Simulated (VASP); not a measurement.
**CsPbBr3: single point with PBE**

The system is CsPbBr3.

```xyz
5
Lattice="5.7523 0.0000 0.0000 0.0000 5.7523 0.0000 0.0000 0.0000 5.7523" Properties=species:S:1:pos:R:3 pbc="T T T"
Cs    0.0000    0.0000    0.0000
Pb    2.8762    2.8762    2.8762
Br    0.0000    2.8762    2.8762
Br    2.8762    0.0000    2.8762
Br    2.8762    2.8762    0.0000
```

- Program: VASP 6.6.1
- Task: single point
- Functional: PBE
- Potentials or basis: VASP PAW PBE potentials, release 64 (Cs_sv, Pb_d, Br)
- Cutoff: 520 eV
- k mesh: 6 × 6 × 6
- Occupations: gaussian, width 0.02 eV
- Spin: no spin polarisation

```yaml
Pressure: 3.2 GPa
Band_gap_on_the_k_mesh: 1.26 eV
```

Levels at points of the mesh, in eV from the valence-band top:
```tsv
k point	band 19	band 20	band 21	band 22	band 23	band 24	band 25	band 26
(0.00, 0.00, 0.00)	-2.66	-2.50	-2.50	-2.50	2.67	3.63	3.63	4.41
(0.50, 0.00, 0.00)	-2.81	-2.64	-2.64	-1.68	2.42	4.16	4.76	4.78
(0.50, 0.50, 0.00)	-2.90	-2.69	-2.12	-0.82	1.88	1.88	4.77	4.83
(0.50, 0.50, 0.50)	-2.11	-2.11	-2.11	0.00	1.26	1.26	1.26	4.15
```

It took 83 s on 1 thread of Intel Xeon 8481C, on a shared host, peak memory 0.39 GiB.

Caveat: the cell stands under pressure; spin-orbit coupling is left out, which moves the levels of the heavy elements. A k mesh can miss the band edges.
